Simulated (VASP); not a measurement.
# Pd (Fm-3m) in VASP: relaxation of cell and atoms with PBEsol

Aim: the relaxation of cell and atoms of Pd with PBEsol.

Everything below comes from runs of VASP 6.6.1. Logs are shortened: lines on timing, memory, paths and dates and some standing lists are left out, and cuts for length are marked.

## Step 1: The cell of the first run

It takes space group Fm-3m (No. 225, cubic). The conventional cell has a = 3.893 Å, b = 3.893 Å, c = 3.893 Å, α = 90.00°, β = 90.00°, γ = 90.00°. Pd (site symmetry m-3m) has 12 Pd at 2.75 Å within 3.6 Å.

## Step 2: Relaxation of cell and atoms, PBEsol

Contents of INCAR:

```
PREC = Accurate
ENCUT = 500
EDIFF = 1E-7
ISMEAR = -1
SIGMA = 0.08
LREAL = F
LASPH = T
NELM = 120
ALGO = Normal
ISIF = 3
LWAVE = F
LCHARG = F
GGA = PS
IBRION = 2
NSW = 100
EDIFFG = -0.002
GGA_COMPAT = F
NELMIN = 4
```

Contents of KPOINTS:

```
Automatic mesh
0
Gamma
  22 22 22
```

Contents of POSCAR:

```
Pd
1.0
    0.0000000000      1.9465000000      1.9465000000
    1.9465000000      0.0000000000      1.9465000000
    1.9465000000      1.9465000000      0.0000000000
Pd
1
Direct
    0.0000000000      0.0000000000      0.0000000000
```

Potentials or basis: VASP PAW PBE potentials, release 64 (Pd).

Started as:

```
cat potpaw_PBE.64/Pd/POTCAR > POTCAR
mpirun -np 1 vasp_std > vasp.out
```

OUTCAR:

```text
PREC = Accurate
   ENCUT = 500
   EDIFF = 1E-7
   ISMEAR = -1
   LREAL = F
   LASPH = T
   NELM = 120
   ISIF = 3
   GGA = PS
   IBRION = 2
   NSW = 100
   EDIFFG = -0.002
   NELMIN = 4

 ion  position               nearest neighbor table
   1  0.000  0.000  0.000-

  LATTYP: Found a face centered cubic cell.
 ALAT       =     3.8930000000

  Lattice vectors:

 A1 = (   0.0000000000,   1.9465000000,   1.9465000000)
 A2 = (   1.9465000000,   0.0000000000,   1.9465000000)
 A3 = (   1.9465000000,   1.9465000000,   0.0000000000)

Analysis of symmetry for initial positions (statically):
=====================================================================
 Subroutine PRICEL returns:
 Original cell was already a primitive cell.

 Routine SETGRP: Setting up the symmetry group for a
 face centered cubic supercell.

 Subroutine GETGRP returns: Found 48 space group operations
 (whereof 48 operations were pure point group operations)
 out of a pool of 48 trial point group operations.

The static configuration has the point symmetry O_h .

Analysis of symmetry for dynamics (positions and initial velocities):
=====================================================================
 Subroutine PRICEL returns:
 Original cell was already a primitive cell.

 Routine SETGRP: Setting up the symmetry group for a
 face centered cubic supercell.

 Subroutine GETGRP returns: Found 48 space group operations
 (whereof 48 operations were pure point group operations)
 out of a pool of 48 trial point group operations.

The dynamic configuration has the point symmetry O_h .

 Subroutine INISYM returns: Found 48 space group operations
 (whereof 48 operations are pure point group operations),
 and found     1 'primitive' translations

----------------------------------------------------------------------------------------

                                     Primitive cell

  volume of cell :      14.7500

  direct lattice vectors                    reciprocal lattice vectors
     0.000000000  1.946500000  1.946500000    -0.256871307  0.256871307  0.256871307
     1.946500000  0.000000000  1.946500000     0.256871307 -0.256871307  0.256871307
     1.946500000  1.946500000  0.000000000     0.256871307  0.256871307 -0.256871307

  length of vectors
     2.752766699  2.752766699  2.752766699     0.444914156  0.444914156  0.444914156

  position of ions in fractional coordinates (direct lattice)
     0.000000000  0.000000000  0.000000000

  ion indices of the primitive-cell ions
   primitive index   ion index
                 1           1

----------------------------------------------------------------------------------------

 KPOINTS: Automatic mesh

Automatic generation of k-mesh.
 Grid dimensions read from file:
 generate k-points for:   22   22   22

 Generating k-lattice:

  Cartesian coordinates                     Fractional coordinates (reciprocal lattice)
    -0.011675969  0.011675969  0.011675969     0.045454545  0.000000000  0.000000000
     0.011675969 -0.011675969  0.011675969     0.000000000  0.045454545  0.000000000
     0.011675969  0.011675969 -0.011675969     0.000000000  0.000000000  0.045454545

  Length of vectors
     0.020223371  0.020223371  0.020223371

  Shift w.r.t. Gamma in fractional coordinates (k-lattice)
     0.000000000  0.000000000  0.000000000

 Subroutine IBZKPT returns following result:
 ===========================================

 Found    328 irreducible k-points:

 Following reciprocal coordinates:
            Coordinates               Weight
  0.000000  0.000000  0.000000      1.000000
  0.045455  0.000000  0.000000      8.000000
  0.090909  0.000000  0.000000      8.000000
  0.136364  0.000000  0.000000      8.000000
  0.181818  0.000000  0.000000      8.000000
  0.227273  0.000000  0.000000      8.000000
[... 16 lines left out ...]
  0.500000  0.045455  0.000000     24.000000
 -0.454545  0.045455  0.000000     24.000000
 [... further k-points ...]
   k-points           NKPTS =    328   k-points in BZ     NKDIM =    328   number of bands    NBANDS=      9
   number of dos      NEDOS =    301   number of ions     NIONS =      1
   total plane-waves  NPLWV =   8000
   dimension x,y,z NGX =    20 NGY =   20 NGZ =   20
   dimension x,y,z NGXF=    40 NGYF=   40 NGZF=   40
   ions per type =               1
   NGX,Y,Z   is equivalent  to a cutoff of  12.08, 12.08, 12.08 a.u.
   NGXF,Y,Z  is equivalent  to a cutoff of  24.16, 24.16, 24.16 a.u.
 SYSTEM =  unknown system
   PREC   = accura    normal or accurate (medium, high low for compatibility)
   ISTART =      0    job   : 0-new  1-cont  2-samecut
   ICHARG =      2    charge: 1-file 2-atom 10-const
   ISPIN  =      1    spin polarized calculation?
   LNONCOLLINEAR =      F non collinear calculations
   LSORBIT =      F    spin-orbit coupling
   LASPH  =      T    aspherical Exc in radial PAW
   ENCUT  =  500.0 eV  36.75 Ry    6.06 a.u.   5.02  5.02  5.02*2*pi/ulx,y,z
   NELM   =    120;   NELMIN=  4; NELMDL= -5     # of ELM steps
   EDIFF  = 0.1E-06   stopping-criterion for ELM
   LREAL  =      F    real-space projection
   EDIFFG = -.2E-02   stopping-criterion for IOM
   NSW    =    100    number of steps for IOM
   IBRION =      2    ionic relax: 0-MD 1-quasi-New 2-CG
   NFREE  =      1    steps in history (QN), initial steepest desc. (CG)
   ISIF   =      3    stress and relaxation
   ISYM   =      2    0-nonsym 1-usesym 2-fastsym
   POTIM  = 0.5000    time-step for ionic-motion
   TEBEG  =    0.0;   TEEND  =   0.0 temperature during run
   PSTRESS=    0.0 pullay stress
   NELECT =      10.0000    total number of electrons
   NUPDOWN=      -1.0000    fix difference up-down
   EMIN   =  10.00;   EMAX   =-10.00  energy-range for DOS
   EFERMI =   0.00;   METHOD = LEGACY
   ISMEAR =    -1;   SIGMA  =   0.08  broadening in eV -4-tet -1-fermi 0-gaus
   EFERMI_NEDOS =   21; number of points for ismear=-14 and -15
   IALGO  =     38    algorithm
   IMIX   =      4    mixing-type and parameters
     AMIX     =   0.40;   BMIX     =  1.00
     AMIX_MAG =   1.60;   BMIX_MAG =  1.00
  volume/ion in A,a.u.               =      14.75        99.54
  Fermi-wavevector in a.u.,A,eV,Ry     =   1.438171  2.717748 28.141404  2.068335
  Thomas-Fermi vector in A             =   2.557167
   LORBIT       =      0    0 simple, 1 ext, 2 COOP (PROOUT), +10 PAW based schemes
   GGA     = PS    functional components
   LHFCALC =     F    Hartree Fock is set to
   AEXX    =    0.0000 exact exchange contribution
   IVDW    =     0    specifies the selected vdW correction
   LEPSILON=     F    determine dielectric tensor
   LRPA    =     F    only Hartree local field effects (RPA)
 conjugate gradient relaxation of ions
 non-spin polarized calculation
  energy-cutoff  :      500.00
  volume of cell :       14.75
 maximum number of plane-waves:       388
   NGX =  9   NGY =  9   NGZ =  9

--------------------------------------- Ionic step        1  -------------------------------------------

 number of electron      10.0000000 magnetization

 number of electron       9.9999999 magnetization

 Free energy of the ion-electron system (eV)
  ---------------------------------------------------
  ext. energy  EPLUGINS =         0.00000000
  ---------------------------------------------------
  free energy    TOTEN  =        -5.98070741 eV

  energy without entropy =       -5.93538229  energy(sigma->0) =       -5.95804485

------------------------ aborting loop because EDIFF is reached ----------------------------------------

  FORCE on cell =-STRESS in cart. coord.  units (eV):
  Direction    XX          YY          ZZ          XY          YZ          ZX
  --------------------------------------------------------------------------------------
  -------------------------------------------------------------------------------------
  Total       -0.2448888     -0.2448888     -0.2448888      0.0000000      0.0000000     -0.0000000
  in kB      -26.6002799    -26.6002799    -26.6002799      0.0000000      0.0000000     -0.0000000
  external PRESSURE =     -26.6002799 kB  Pullay stress =       0.0000000 kB
[... 20 lines left out ...]
  energy  without entropy=       -5.9353822859  energy(sigma->0) =       -5.95804485

--------------------------------------- Ionic step        2  -------------------------------------------

 number of electron      10.0000004 magnetization

 E-fermi :  10.2585     XC(G=0): -13.6032

 val. band max:       10.2539719620   @ k =   0.5000   0.1364   0.0000
 cond. band min:      10.2637136293   @ k =   0.3636   0.2727   0.0455
 fundamental gap:      0.0097416673
 Fermi energy:        10.2584836521

 k-point     1 :       0.0000    0.0000    0.0000
  band No.  band energies     occupation
      1       2.7140      2.00000
      2       7.2156      2.00000
      3       7.2156      2.00000
      4       7.2156      2.00000
      5       8.9439      2.00000
      6       8.9439      2.00000
      7      27.3740      0.00000
      8      32.3478      0.00000
      9      32.3478      0.00000
[... 308 lines left out ...]
  energy  without entropy=       -5.9340868221  energy(sigma->0) =       -5.95597620

--------------------------------------- Ionic step        3  -------------------------------------------

 number of electron      10.0000002 magnetization

 Free energy of the ion-electron system (eV)
  ---------------------------------------------------
  ext. energy  EPLUGINS =         0.00000000
  ---------------------------------------------------
  free energy    TOTEN  =        -5.98240340 eV

  energy without entropy =       -5.93767097  energy(sigma->0) =       -5.96003718

 E-fermi :   9.8745     XC(G=0): -13.4654

 val. band max:        9.8722574525   @ k =   0.3636   0.1818   0.0455
 cond. band min:       9.8770507554   @ k =   0.5000   0.2727   0.0455
 fundamental gap:      0.0047933029
 Fermi energy:         9.8744571173

 k-point     1 :       0.0000    0.0000    0.0000
  band No.  band energies     occupation
      1       2.5059      2.00000
      2       6.9370      2.00000
      3       6.9370      2.00000
      4       6.9370      2.00000
      5       8.6043      2.00000
      6       8.6043      2.00000
      7      26.9865      0.00000
      8      31.8329      0.00000
      9      31.8329      0.00000
[... 304 lines left out ...]
  FREE ENERGIE OF THE ION-ELECTRON SYSTEM (eV)
  ---------------------------------------------------
  free  energy   TOTEN  =        -5.9824033969 eV

  energy  without entropy=       -5.9376709715  energy(sigma->0) =       -5.96003718

 reached required accuracy - stopping structural energy minimisation
```

Wall time 56 s (1 thread of Intel Xeon (Emerald Rapids), shared host); peak memory 0.17 GiB.

What came out:

```yaml
Free_energy: -5.9824 eV
Relaxed_volume: 14.55 Å³/atom
Relaxed_cell: a = 2.740 Å, b = 2.740 Å, c = 2.740 Å, α = 60.00°, β = 60.00°, γ = 60.00°
Space_group_after_relaxing_to_0.1_Å: Fm-3m (No. 225)
Energy_gained_by_relaxing: 1.7 meV/atom
Ionic_steps: 3
Pressure_after_relaxing: 0.0 GPa
Band_gap_on_the_k_mesh: zero (bands 5 and 6 overlap by 1.63 eV)
```

The path:
```tsv
step	energy change (eV)	largest force (eV/Å)	pressure (GPa)	volume (Å³)
1	0.0000	0.0000	-2.66	14.75
2	0.0028	0.0000	4.73	14.23
3	-0.0017	0.0000	-0.01	14.55
```

Final structure:
```
Pd
1.0
     0.00000    1.93767    1.93767
     1.93767    0.00000    1.93767
     1.93767    1.93767    0.00000
Pd
1
Direct
  0.00000 0.00000 0.00000
```

Caveat: the PAW data sets were made with another functional, which shifts forces and pressure a little.
